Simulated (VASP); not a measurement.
A run of VASP 6.6.1 is set up as follows.

Contents of INCAR:

```
SYSTEM = BaTiO3
ALGO     = Normal         ! electronic algorithm
EDIFF    = 1E-6           ! SCF threshold, eV
ENCUT    = 600            ! plane-wave cutoff, eV
GGA      = PE             ! functional
GGA_COMPAT= .FALSE.      
ISIF     = 2              ! what is computed and relaxed
ISMEAR   = 0              ! smearing method
LASPH    = .TRUE.         ! aspherical terms in the spheres
LCHARG   = .FALSE.        ! write CHGCAR
LMAXMIX  = 4              ! l up to which the mixer works
LNONCOLLINEAR= .TRUE.         ! non-collinear magnetism
LORBIT   = 11             ! projections on sites
LORBMOM  = .TRUE.       
LREAL    = .FALSE.        ! projectors in reciprocal space
LSORBIT  = .TRUE.         ! spin-orbit coupling
LWAVE    = .FALSE.        ! write WAVECAR
MAGMOM   = 0 0 0 0 0 0 0 0 0 0 0 0 0 0 0 ! initial moments
NBANDS   = 55             ! bands
NELM     = 200            ! most SCF steps
PREC     = Accurate       ! precision mode
SIGMA    = 0.02           ! smearing width, eV
```

KPOINTS

```
k-points
0
G
  8 8 8
  0 0 0
```

Contents of POSCAR:

```
BaTiO3
1.0
    4.0192481781      0.0000000000      0.0000000000
    0.0000000000      4.0192481781      0.0000000000
    0.0000000000      0.0000000000      4.0192481781
Ba Ti O
1 1 3
Direct
    0.5000000000      0.5000000000      0.5000000000
    0.0000000000      0.0000000000      0.0000000000
    0.5000000000      0.0000000000      0.0000000000
    0.0000000000      0.5000000000      0.0000000000
    0.0000000000      0.0000000000      0.5000000000
```

Potentials or basis: VASP PAW PBE potentials, release 64 (Ba_sv, Ti_sv, O).

Command:

```bash
$ cat potpaw_PBE.64/Ba_sv/POTCAR potpaw_PBE.64/Ti_sv/POTCAR potpaw_PBE.64/O/POTCAR > POTCAR
$ mpirun -np 1 vasp_ncl > vasp.out
```

(1) What does it give for the pressure?

(2) Predict the net moment.

Answers

(1) 1.5 GPa.

(2) 0.00 μB per cell.

Cost: the PBE single point with spin-orbit coupling behind this (5 atoms in its input) took 7.5 min (wall time) on one MPI rank of virtual AMD Turin. The host was shared with other jobs, which can slow a run.
